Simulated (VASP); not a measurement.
**HfAl3N4: relaxation of cell and atoms with PBE**

The system is HfAl3N4.

```xyz
8
Lattice="-2.3784 2.3784 4.7569 2.3784 -2.3784 4.7569 2.3784 2.3784 -4.7569" Properties=species:S:1:pos:R:3 pbc="T T T"
Hf    0.0000    0.0000    4.7569
Al    0.0000    0.0000    0.0000
Al    0.0000    2.3784    2.3784
Al    2.3784    0.0000    2.3784
N     0.0000    0.0000    7.1353
N     0.0000    0.0000    2.3784
N     0.0000    2.3784    0.0000
N     2.3784    0.0000    0.0000
```

| Quantity | Value |
| --- | --- |
| Program | VASP 6.6.1 |
| Task | relaxation of cell and atoms |
| Functional | PBE |
| Potentials or basis | VASP PAW PBE potentials, release 64 (Hf_pv, Al, N) |
| Cutoff | 600 eV |
| k mesh | 6 × 6 × 6 |
| Occupations | gaussian, width 0.1 eV |
| Spin | no spin polarisation |
| Dipole correction | no |
| Further INCAR settings | ALGO = Normal; EDIFF = 1e-06; IBRION = 2; EDIFFG = -0.04; NSW = 90; ISIF = 3 |

```
Relaxed volume                        : 9.59 Å³/atom
Relaxed cell                          : a = 5.148 Å, b = 5.148 Å, c = 5.148 Å, α = 130.67°, β = 130.67°, γ = 72.34°
Space group after relaxing (to 0.1 Å) : I4/mmm (No. 139)
Energy gained by relaxing             : 589.3 meV/atom
Ionic steps                           : 11
Pressure after relaxing               : -0.1 GPa
Band gap on the k mesh                : zero (an odd number of electrons rules out a gap without spin polarisation)
```

Forces in eV/Å, atoms in the order of the input:
```
Hf   0.000  0.000  0.000
Al   0.000  0.000  0.000
Al   0.000  0.000  0.000
Al   0.000  0.000  0.000
N    0.000  0.000  0.003
N    0.000  0.000 -0.003
N    0.000  0.000  0.000
N    0.000  0.000  0.000
```

Stress tensor (GPa, compression positive):
```
-0.18  0.00  0.00
 0.00 -0.18  0.00
 0.00  0.00 -0.07
```

The path:
```csv
step,energy change (eV),largest force (eV/Å),pressure (GPa),volume (Å³)
1,0.0000,0.3560,-34.84,107.64
2,-3.2271,4.1854,39.68,68.19
3,-4.3058,2.4883,-1.57,78.31
4,-4.3073,2.5673,-0.14,77.78
5,-4.6477,0.4986,3.94,75.53
6,-4.6515,0.2460,4.63,75.28
7,-4.6948,0.3047,-3.53,77.84
8,-4.7031,0.1420,-1.33,77.09
9,-4.7146,0.0577,0.20,76.63
10,-4.7146,0.0567,0.23,76.62
11,-4.7148,0.0026,-0.15,76.75
```

Final structure:
```cif
data_structure
_symmetry_space_group_name_H-M 'P 1'
_symmetry_Int_Tables_number 1
_cell_length_a 5.1484
_cell_length_b 5.1484
_cell_length_c 5.1484
_cell_angle_alpha 130.666
_cell_angle_beta 130.666
_cell_angle_gamma 72.344
_cell_volume 76.75
loop_
_atom_site_label
_atom_site_type_symbol
_atom_site_fract_x
_atom_site_fract_y
_atom_site_fract_z
_atom_site_occupancy
Hf1 Hf 0.50000 0.50000 0.00000 1
Al1 Al 0.00000 0.00000 0.00000 1
Al2 Al 0.75000 0.25000 0.50000 1
Al3 Al 0.25000 0.75000 0.50000 1
N1 N 0.76568 0.76568 0.00000 1
N2 N 0.23432 0.23432 0.00000 1
N3 N 0.50000 0.00000 0.50000 1
N4 N 0.00000 0.50000 0.50000 1
```

Levels at points of the mesh, in eV from the Fermi level:
```tsv
k point	band 15	band 16	band 17	band 18	band 19	band 20	band 21	band 22	band 23	band 24
(0.00, 0.00, 0.00)	-4.96	-4.96	-3.76	-3.27	-3.27	-1.50	-0.22	1.17	1.17	1.61
(0.50, 0.00, 0.00)	-5.95	-5.06	-4.97	-4.29	-4.24	0.35	2.05	2.25	2.76	3.69
(0.50, 0.50, 0.00)	-5.63	-4.71	-4.54	-4.53	-4.48	1.70	2.44	2.66	2.88	3.14
(0.50, 0.50, 0.50)	-5.32	-5.31	-5.31	-3.75	-3.75	-1.27	-1.27	-0.94	-0.31	1.54
```

Wall time 9.3 min on 1 thread of AMD EPYC 9R45 96-Core Processor (Zen 5), with other jobs on the host, peak memory 0.39 GiB.

Caveat: the volume moved by over 15 % at a fixed basis, so the end points are rough; spin-orbit coupling is left out, which moves the levels of the heavy elements; an odd number of electrons without spin polarisation forces a metal; a magnetic or distorted state may lie lower.
